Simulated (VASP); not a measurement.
Runs of VASP 6.6.1 on Mn. The structure is that of space group Im-3m (No. 229), or close to it. The cells are those of the table. 

```csv
task,cell,gap on the mesh (eV),pressure (GPa),moment (μB)
electric field gradients,"a = 2.381 Å, angles 109.5°, 1 atom",none,14.1,0.71
single point,"a = 2.442 Å, angles 109.5°, 1 atom",none,(a),0.92
electric field gradients,"a = 2.401 Å, angles 109.5°, 1 atom",none,6.7,0.81
single point,"a = 2.401 Å, angles 109.5°, 1 atom",none,6.6,0.81
single point,"a = 2.422 Å, angles 109.5°, 1 atom",none,0.0,0.87
single point,"a = 2.461 Å, angles 109.5°, 1 atom",none,(b),0.96
single point,"a = 2.381 Å, angles 109.5°, 1 atom",none,14.1,0.71
```

Alike in all rows: level PBE; potentials or basis VASP PAW PBE potentials, release 64 (Mn_pv); spin collinear, ferromagnetic start; k mesh 20 × 20 × 20; cutoff (eV) 520; smearing fermi-dirac 0.03 eV.

Fill in the values left out.

(a) -5.6; (b) -10.7.

Caveats: the moment fell far below its start of 4 μB, so a state of higher moment may lie lower in energy.

A gap of «none» marks levels without a gap at the run's occupations.

Cost: 7 timed runs behind this needed 34 to 47 s of wall time each (median 38 s), on one MPI rank of Intel Xeon 6975P-C (Granite Rapids). Launch command: `mpirun -np 1 vasp_std > vasp.out`. The hosts were shared with other jobs, which can slow a run.
